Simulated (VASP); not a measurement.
A run of VASP 6.6.1 is set up as follows.

The input INCAR:

```
SYSTEM = Sn8O15
PREC = Accurate
ENCUT = 520
EDIFF = 1E-7
ISMEAR = -1
SIGMA = 0.01
LREAL = .False.
LASPH = .True.
NELM = 120
ALGO = Normal
ISIF = 2
LWAVE = .False.
LCHARG = .False.
GGA = PE
IBRION = 2
NSW = 100
EDIFFG = -0.03
NELECT = 203.0
GGA_COMPAT = .False.
NELMIN = 4
```

KPOINTS

```
Automatic mesh
0
Gamma
  1 1 1
  0.25 0.25 0.25
```

POSCAR

```
Sn8O15
1.0
    4.8274600300      4.8274600300      0.0000000000
   -4.8274600300      4.8274600300      0.0000000000
    0.0000000000      0.0000000000      6.4759066800
Sn O
8 15
Direct
    0.0000000000      0.5000000000      0.2500000000
    0.5000000000      0.0000000000      0.2500000000
    0.0000000000      0.0000000000      0.0000000000
    0.5000000000      0.5000000000      0.0000000000
    0.0000000000      0.5000000000      0.7500000000
    0.5000000000      0.0000000000      0.7500000000
    0.0000000000      0.0000000000      0.5000000000
    0.5000000000      0.5000000000      0.5000000000
    0.0000000000      0.8065971000      0.2500000000
    0.5000000000      0.3065971000      0.2500000000
    0.0000000000      0.1934029000      0.2500000000
    0.5000000000      0.6934029000      0.2500000000
    0.3065971000      0.0000000000      0.0000000000
    0.8065971000      0.5000000000      0.0000000000
    0.1934029000      0.5000000000      0.0000000000
    0.6934029000      0.0000000000      0.0000000000
    0.0000000000      0.8065971000      0.7500000000
    0.5000000000      0.3065971000      0.7500000000
    0.0000000000      0.1934029000      0.7500000000
    0.5000000000      0.6934029000      0.7500000000
    0.3065971000      0.0000000000      0.5000000000
    0.8065971000      0.5000000000      0.5000000000
    0.6934029000      0.0000000000      0.5000000000
```

Potentials or basis: VASP PAW PBE potentials, release 64 (Sn_d, O).

Command:

```sh
$ cat potpaw_PBE.64/Sn_d/POTCAR potpaw_PBE.64/O/POTCAR > POTCAR
$ mpirun -np 1 vasp_std > vasp.out
```

(1) What does it give for the energy gained by relaxing?

## Answers

(1) 9.9 meV/atom.

Caveat: the k points lie up to 0.97 Å⁻¹ apart, too coarse for converged energies and pressures of a metal; the cell carries a net charge on a neutralising background, which shifts energy and pressure; an odd number of electrons without spin polarisation forces a metal; a magnetic or distorted state may lie lower.

Run time: the PBE relaxation behind this (23 atoms in its input) took 27 min of wall time on one MPI rank of Intel Xeon Platinum 8375C (Ice Lake). The host was shared with other jobs, which can slow a run.
